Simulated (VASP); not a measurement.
# CaSi7O16 (a cell with a defect) in VASP: notebook

Aim: see how the results for CaSi7O16 (a cell with a defect) move with the level of theory and the settings. Levels: PBE, LDA. Tasks: single point.

All numbers are computed with VASP 6.6.1; they aren't measurements. Logs are shortened: lines on timing, memory, paths and dates and some standing lists are left out, and cuts for length are marked.

## 1. The cell of the first run

The cell holds a defect, 24 atoms: a = 8.726 Å, b = 8.726 Å, c = 7.186 Å, α = 65.69°, β = 65.69°, γ = 48.63°.

## 2. Single point, PBE

INCAR reads:

```
SYSTEM = CaSi7O16
PREC = Accurate ; ENCUT = 520
EDIFF = 1E-6 ; ISMEAR = 0
SIGMA = 0.01 ; LREAL = .False.
LASPH = .True. ; NELM = 120
ALGO = Normal ; ISIF = 2
LWAVE = .False. ; LCHARG = .False.
GGA = PE ; NBANDS = 85
NELECT = 136.0 ; GGA_COMPAT = .False.
```

KPOINTS reads:

```
Automatic mesh
0
Gamma
  1 1 1
  0.25 0.25 0.25
```

POSCAR reads:

```
CaSi7O16
1.0
    0.0000000000      5.0813926900      7.0944098900
    5.0813926900      0.0000000000      7.0944098900
    5.0813926900      5.0813926900      0.0000000000
Si Ca O
7 1 16
Direct
    0.2565355801      0.2515727257      0.4465822860
    0.7443944988      0.7487131610      0.9540559184
    0.0404032927      0.7040560861      0.1537171264
    0.5926915590      0.1461627932      0.6054845782
    0.4085991727      0.8532300289      0.3441349424
    0.9606833947      0.2961246013      0.8979451264
    0.0007476186     -0.0005287080      0.3163107447
    0.5003159650      0.5001070650      0.7752228552
    0.1490245166      0.2201814990      0.6912563248
    0.5217531621      0.8038738229      0.1064663997
    0.4387148747      0.3040418278      0.7562805446
    0.9348603330      0.8737770182      0.2930424922
    0.4792633268      0.1966633837      0.4310518753
    0.8521928510      0.7814780420      1.0579061904
    0.2077142237      0.8409693629      0.4201036283
    0.7722478514      0.3082664313      0.9020643289
    0.0662481468      0.1249643695      0.1010172050
    0.5630576195      0.6949385155      0.4983017299
    0.3008704833      0.0989551954      0.3281039761
    0.9008770423      0.5131546328      0.9156588789
    0.2289008843      0.6926346438      0.9822268865
    0.7940704182      0.1577682795      0.4688934924
    0.1003403517      0.4861988019      0.3272006340
    0.6994476099      0.9003070567      0.7269540089
```

Potentials or basis: VASP PAW PBE potentials, release 64 (Si, Ca_sv, O).

Launch:

```bash
$ cat potpaw_PBE.64/Si/POTCAR potpaw_PBE.64/Ca_sv/POTCAR potpaw_PBE.64/O/POTCAR > POTCAR
$ mpirun -np 1 vasp_std > vasp.out
```

OUTCAR:

```text
SYSTEM = CaSi7O16
   PREC = Accurate
   ENCUT = 520
   EDIFF = 1E-6
   ISMEAR = 0
   LREAL = .False.
   LASPH = .True.
   NELM = 120
   ISIF = 2
   GGA = PE
   NELECT = 136.0

 ion  position               nearest neighbor table
   1  0.257  0.252  0.447-  23 1.62  19 1.62   9 1.62  13 1.63   4 3.01   5 3.10
   2  0.744  0.749  0.954-  20 1.62  24 1.62  14 1.62  10 1.63   5 3.01   4 3.09
   3  0.040  0.704  0.154-  21 1.57  12 1.64  14 1.65  23 1.65   7 3.02
   4  0.593  0.146  0.605-  11 1.57  24 1.65  13 1.65  22 1.67   7 2.95   1 3.01   2 3.09
   5  0.409  0.853  0.344-  18 1.57  19 1.65  10 1.65  15 1.67   7 2.95   2 3.01   1 3.10
   6  0.961  0.296  0.898-  16 1.56  17 1.64   9 1.65  20 1.65   7 3.02
   7  0.001  0.999  0.316-  17 1.62  12 1.62  22 1.64  15 1.64   5 2.95   4 2.95   3 3.02   6 3.02

   8  0.500  0.500  0.775-  16 2.13  21 2.13  18 2.17  11 2.17
   9  0.149  0.220  0.691-   1 1.62   6 1.65
  10  0.522  0.804  0.106-   2 1.63   5 1.65
  11  0.439  0.304  0.756-   4 1.57   8 2.17
  12  0.935  0.874  0.293-   7 1.62   3 1.64
  13  0.479  0.197  0.431-   1 1.63   4 1.65
  14  0.852  0.781  0.058-   2 1.62   3 1.65
[... 8 lines left out ...]
  23  0.100  0.486  0.327-   1 1.62   3 1.65
  24  0.699  0.900  0.727-   2 1.62   4 1.65

  LATTYP: Found a body centered tetragonal cell.
 ALAT       =     7.1861744579
 C/A-ratio  =     1.9744608015

  Lattice vectors:

 A1 = (  -5.0813926900,   0.0000000000,   7.0944098900)
 A2 = (   5.0813926900,   0.0000000000,   7.0944098900)
 A3 = (   0.0000000000,   5.0813926900,  -7.0944098900)

Analysis of symmetry for initial positions (statically):
=====================================================================
 Subroutine PRICEL returns:
 Original cell was already a primitive cell.

 Routine SETGRP: Setting up the symmetry group for a
 body centered tetragonal supercell.

 Subroutine GETGRP returns: Found  1 space group operations
 (whereof  1 operations were pure point group operations)
 out of a pool of 16 trial point group operations.

The static configuration has the point symmetry C_1 .

Analysis of symmetry for dynamics (positions and initial velocities):
=====================================================================
 Subroutine PRICEL returns:
 Original cell was already a primitive cell.

 Routine SETGRP: Setting up the symmetry group for a
 body centered tetragonal supercell.

 Subroutine GETGRP returns: Found  1 space group operations
 (whereof  1 operations were pure point group operations)
 out of a pool of 16 trial point group operations.

The dynamic configuration has the point symmetry C_1 .

 Subroutine INISYM returns: Found  1 space group operations
 (whereof  1 operations are pure point group operations),
 and found     1 'primitive' translations

----------------------------------------------------------------------------------------

                                     Primitive cell

  volume of cell :     366.3632

  direct lattice vectors                    reciprocal lattice vectors
     0.000000000  5.081392690  7.094409890    -0.098398221  0.098398221  0.070478025
     5.081392690  0.000000000  7.094409890     0.098398221 -0.098398221  0.070478025
     5.081392690  5.081392690  0.000000000     0.098398221  0.098398221 -0.070478025

  length of vectors
     8.726465685  8.726465685  7.186174458     0.155985806  0.155985806  0.155985806

  position of ions in fractional coordinates (direct lattice)
     0.256535580  0.251572726  0.446582286
     0.744394499  0.748713161  0.954055918
     0.040403293  0.704056086  0.153717126
     0.592691559  0.146162793  0.605484578
     0.408599173  0.853230029  0.344134942
     0.960683395  0.296124601  0.897945126
[... 16 lines left out ...]
     0.100340352  0.486198802  0.327200634
     0.699447610  0.900307057  0.726954009

  ion indices of the primitive-cell ions
   primitive index   ion index
                 1           1
                 2           2
                 3           3
                 4           4
                 5           5
                 6           6
[... 16 lines left out ...]
                23          23
                24          24

----------------------------------------------------------------------------------------

 KPOINTS: Automatic mesh

Automatic generation of k-mesh.
 Grid dimensions read from file:
 generate k-points for:    1    1    1

 Generating k-lattice:

  Cartesian coordinates                     Fractional coordinates (reciprocal lattice)
    -0.098398221  0.098398221  0.070478025     1.000000000  0.000000000  0.000000000
     0.098398221 -0.098398221  0.070478025     0.000000000  1.000000000  0.000000000
     0.098398221  0.098398221 -0.070478025    -0.000000000 -0.000000000  1.000000000

  Length of vectors
     0.155985806  0.155985806  0.155985806

  Shift w.r.t. Gamma in fractional coordinates (k-lattice)
     0.250000000  0.250000000  0.250000000

 Subroutine IBZKPT returns following result:
 ===========================================

 Found      4 irreducible k-points:

 Following reciprocal coordinates:
            Coordinates               Weight
  0.250000  0.250000  0.250000      2.000000
  0.250000 -0.000000  0.000000      2.000000
 -0.000000 -0.000000 -0.250000      2.000000
 -0.000000  0.250000  0.000000      2.000000
   k-points           NKPTS =      4   k-points in BZ     NKDIM =      4   number of bands    NBANDS=     85
   number of dos      NEDOS =    301   number of ions     NIONS =     24
   total plane-waves  NPLWV = 264600
   dimension x,y,z NGX =    70 NGY =   70 NGZ =   54
   dimension x,y,z NGXF=   140 NGYF=  140 NGZF=  108
   ions per type =               7   1  16
   NGX,Y,Z   is equivalent  to a cutoff of  13.34, 13.34, 12.49 a.u.
   NGXF,Y,Z  is equivalent  to a cutoff of  26.67, 26.67, 24.98 a.u.
 SYSTEM =  CaSi7O16
   PREC   = accura    normal or accurate (medium, high low for compatibility)
   ISTART =      0    job   : 0-new  1-cont  2-samecut
   ICHARG =      2    charge: 1-file 2-atom 10-const
   ISPIN  =      1    spin polarized calculation?
   LNONCOLLINEAR =      F non collinear calculations
   LSORBIT =      F    spin-orbit coupling
   LASPH  =      T    aspherical Exc in radial PAW
   ENCUT  =  520.0 eV  38.22 Ry    6.18 a.u.  16.23 16.23 13.36*2*pi/ulx,y,z
   NELM   =    120;   NELMIN=  2; NELMDL= -5     # of ELM steps
   EDIFF  = 0.1E-05   stopping-criterion for ELM
   LREAL  =      F    real-space projection
[... 7 lines left out ...]
   TEBEG  =    0.0;   TEEND  =   0.0 temperature during run
   PSTRESS=    0.0 pullay stress
   NELECT =     136.0000    total number of electrons
   NUPDOWN=      -1.0000    fix difference up-down
   EMIN   =  10.00;   EMAX   =-10.00  energy-range for DOS
   EFERMI =   0.00;   METHOD = LEGACY
   ISMEAR =     0;   SIGMA  =   0.01  broadening in eV -4-tet -1-fermi 0-gaus
   EFERMI_NEDOS =   21; number of points for ismear=-14 and -15
   IALGO  =     38    algorithm
   IMIX   =      4    mixing-type and parameters
     AMIX     =   0.40;   BMIX     =  1.00
     AMIX_MAG =   1.60;   BMIX_MAG =  1.00
  volume/ion in A,a.u.               =      15.27       103.01
  Fermi-wavevector in a.u.,A,eV,Ry     =   1.176568  2.223392 18.834727  1.384313
  Thomas-Fermi vector in A             =   2.312930
   LORBIT       =      0    0 simple, 1 ext, 2 COOP (PROOUT), +10 PAW based schemes
   GGA     = PE    functional components
   LHFCALC =     F    Hartree Fock is set to
   AEXX    =    0.0000 exact exchange contribution
   IVDW    =     0    specifies the selected vdW correction
   LEPSILON=     F    determine dielectric tensor
   LRPA    =     F    only Hartree local field effects (RPA)
 non-spin polarized calculation
 Gauss-broadening in eV      SIGMA  =   0.01
  energy-cutoff  :      520.00
  volume of cell :      366.36
 maximum number of plane-waves:      9873
 NGX is ok and might be reduce to    70

 number of electron     135.9999993 magnetization

 Free energy of the ion-electron system (eV)
  ---------------------------------------------------
  ext. energy  EPLUGINS =         0.00000000
  ---------------------------------------------------
  free energy    TOTEN  =      -179.97824199 eV

  energy without entropy =     -179.97824199  energy(sigma->0) =     -179.97824199

 E-fermi :   0.3200     XC(G=0):  -8.3812

 val. band max:        0.2198005235   @ k =  -0.0000  -0.0000  -0.2500
 cond. band min:       5.5146030558   @ k =   0.2500   0.2500   0.2500
 fundamental gap:      5.2948025323
 Fermi energy:         0.3200493983

 k-point     1 :       0.2500    0.2500    0.2500
  band No.  band energies     occupation
      1     -36.1798      2.00000
      2     -19.6356      2.00000
      3     -19.1469      2.00000
      4     -19.0643      2.00000
      5     -18.7278      2.00000
      6     -18.5580      2.00000
[... 72 lines left out ...]
     79       8.9226      0.00000
     80       9.0831      0.00000

 k-point     2 :       0.2500   -0.0000    0.0000
  band No.  band energies     occupation
      1     -36.1798      2.00000
      2     -19.6323      2.00000
      3     -19.1399      2.00000
      4     -19.0850      2.00000
      5     -18.7219      2.00000
      6     -18.5607      2.00000
[... 72 lines left out ...]
     79       8.9848      0.00000
     80       9.0746      0.00000

 k-point     3 :      -0.0000   -0.0000   -0.2500
  band No.  band energies     occupation
      1     -36.1798      2.00000
      2     -19.6356      2.00000
      3     -19.1470      2.00000
      4     -19.0642      2.00000
      5     -18.7283      2.00000
      6     -18.5570      2.00000
[... 72 lines left out ...]
     79       8.9224      0.00000
     80       9.0786      0.00000

 k-point     4 :      -0.0000    0.2500    0.0000
  band No.  band energies     occupation
      1     -36.1798      2.00000
      2     -19.6387      2.00000
      3     -19.1471      2.00000
      4     -19.0418      2.00000
      5     -18.7538      2.00000
      6     -18.5876      2.00000
[... 72 lines left out ...]
     79       8.9472      0.00000
     80       9.0807      0.00000
 [bands above 80 left out]

------------------------ aborting loop because EDIFF is reached ----------------------------------------

  FORCE on cell =-STRESS in cart. coord.  units (eV):
  Direction    XX          YY          ZZ          XY          YZ          ZX
  --------------------------------------------------------------------------------------
  -------------------------------------------------------------------------------------
  Total       19.0701226     18.9308462     19.5910411     -0.3243811     -0.1534558      0.1242470
  in kB       83.3973550     82.7882724     85.6754329     -1.4185819     -0.6710922      0.5433563
  external PRESSURE =      83.9536868 kB  Pullay stress =       0.0000000 kB

 VOLUME and BASIS-vectors are now :
 -----------------------------------------------------------------------------
  energy-cutoff  :      520.00
  volume of cell :      366.36
      direct lattice vectors                 reciprocal lattice vectors
     0.000000000  5.081392690  7.094409890    -0.098398221  0.098398221  0.070478025
     5.081392690  0.000000000  7.094409890     0.098398221 -0.098398221  0.070478025
     5.081392690  5.081392690  0.000000000     0.098398221  0.098398221 -0.070478025

 POSITION                                       TOTAL-FORCE (eV/Angst)
 -----------------------------------------------------------------------------------
      3.54760      3.57282      3.60473        -0.002443     -0.021532     -0.001666
      8.65244      8.63049     10.59272        -0.021841      0.008530      0.005630
      4.35868      0.98640      5.28150         0.061474     -0.027278     -0.104664
      3.81942      6.08840      5.24174        -0.076464     -0.021617      0.001996
      6.08428      3.82494      8.95193        -0.013564     -0.074487     -0.004075
      6.06754      9.44442      8.91631        -0.020429      0.066229      0.108125
[... 16 lines left out ...]
      4.13320      2.17250      4.16115         0.000836     -0.011184      0.022648
      8.26875      7.24811     11.34932         0.007690     -0.003817      0.021693
 -----------------------------------------------------------------------------------
    total drift:                               -0.000048      0.000579      0.000369

  FREE ENERGIE OF THE ION-ELECTRON SYSTEM (eV)
  ---------------------------------------------------
  free  energy   TOTEN  =      -179.9782419858 eV

  energy  without entropy=     -179.9782419858  energy(sigma->0) =     -179.97824199
```

Run time: 5.1 min. Hardware: 1 thread of Intel Xeon (Emerald Rapids), shared host; peak memory 0.61 GiB.

Results:

| Item | Value |
| --- | --- |
| Free energy | -179.9782 eV |
| Largest force | 0.128 eV/Å |

Forces in eV/Å, atoms in the order of the input:
```
Si  -0.002 -0.022 -0.002
Si  -0.022  0.009  0.006
Si   0.061 -0.027 -0.105
Si  -0.076 -0.022  0.002
Si  -0.014 -0.074 -0.004
Si  -0.020  0.066  0.108
Si   0.006  0.010 -0.010
Ca  -0.011 -0.005 -0.007
O    0.018 -0.007 -0.005
O    0.024  0.001  0.008
O    0.079 -0.018 -0.037
O   -0.016 -0.005  0.010
O    0.007  0.014 -0.010
O    0.001  0.029 -0.002
O    0.004  0.008  0.001
O    0.003 -0.016 -0.073
O    0.005 -0.009  0.001
O   -0.019  0.082  0.042
O   -0.012  0.009 -0.012
O   -0.017 -0.007 -0.016
O   -0.018  0.002  0.065
O    0.011 -0.002 -0.003
O    0.001 -0.011  0.023
O    0.008 -0.004  0.022
```

Levels at points of the mesh, in eV from the Fermi level:
| k point | band 64 | band 65 | band 66 | band 67 | band 68 | band 69 | band 70 | band 71 | band 72 | band 73 |
| --- | --- | --- | --- | --- | --- | --- | --- | --- | --- | --- |
| (0.25, 0.25, 0.25) | -0.39 | -0.33 | -0.22 | -0.14 | -0.10 | 5.19 | 7.27 | 7.53 | 7.82 | 7.98 |

Caveat: the cell carries a net charge on a neutralising background, which shifts energy and pressure; the cell is charged against a uniform background, so pressure and absolute levels hang on convention.

(Continued in part 2 of 2.)
